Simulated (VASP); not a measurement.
Mn: single point with PBE

Mn:

```xyz
1
Lattice="1.3919 1.3919 1.3919 -1.3919 1.3919 1.3919 -1.3919 -1.3919 1.3919" Properties=species:S:1:pos:R:3 pbc="T T T"
Mn    0.0000    0.0000    0.0000
```

```yaml
Program: VASP 6.6.1
Task: single point
Functional: PBE
Potentials_or_basis: VASP PAW PBE potentials, release 64 (Mn_pv)
Cutoff: 500 eV
k_mesh: 4 × 4 × 4
Occupations: fermi-dirac, width 0.1 eV
Spin: no spin polarisation
```

The pressure is 2.7 GPa.

Levels at points of the mesh, in eV from the Fermi level:
```tsv
k point	band 4	band 5	band 6	band 7	band 8	band 9
(0.00, 0.00, 0.00)	-8.81	-1.60	-1.60	-1.60	0.34	0.34
(0.50, 0.00, 0.00)	-5.03	-3.07	0.34	0.47	0.65	1.95
(0.50, 0.50, 0.50)	-4.86	-4.86	1.58	1.58	1.58	10.42
```

Wall time 2.6 s on 1 thread of Intel Xeon 6975P-C (shared host), peak memory 0.11 GiB.

Caveat: the k points lie up to 0.80 Å⁻¹ apart; the run has no spin polarisation. Spin polarisation is off, so any magnetic state and its effect on volume and gap are missing.
